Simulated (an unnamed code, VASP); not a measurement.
Two plane-wave programs on Al2O3

```xyz
5
Lattice="2.0526 1.1851 2.4665 -2.0526 1.1851 2.4665 0.0000 -2.3702 2.4665" Properties=species:S:1:pos:R:3 pbc="T T T"
Al    0.0000    0.0000    2.4787
Al    0.0000    0.0000    4.9208
O    -1.3906    0.0000    3.6997
O     0.6953   -1.2043    3.6997
O     0.6953    1.2043    3.6997
```

Alike in both runs: task single point; functional PBE; k mesh 6 × 6 × 6; occupations gaussian, width 0.1 eV; no spin polarisation.

|  | VASP | unnamed code |
| --- | --- | --- |
| version | VASP 6.6.1 | unnamed code |
| potentials or method | VASP PAW PBE potentials, release 64 (Al, O), cutoff 600 eV | scalar-relativistic, plane waves, PAW |
| valence electrons in the cell | 24 | 24 |

|  | VASP | unnamed code | unnamed code less VASP |
| --- | --- | --- | --- |
| gap on the k mesh at the Fermi level (eV) | 3.61 | 3.63 | +0.018 |
| least direct gap on the mesh (eV) | 4.19 | 4.21 | +0.018 |
| rms of the force components (eV/Å) | 1.053 | 1.046 | -0.0064 |

Atom by atom the forces differ by 0.011 eV/Å (rms over components).

Time and hardware:

- unnamed code: 1.9 s of wall time on 1 thread of an Arm Neoverse V1, started by `dft run input.yaml --threads 1 --pin off --max-ram 2560MiB --backend cpu --events-out ev --progress --plain --runs-dir out`.

Each run was timed once on a host shared with other jobs, which can slow it. A time includes anything else that the run computed. The unnamed code was a development build. These times show the scale of the cost.
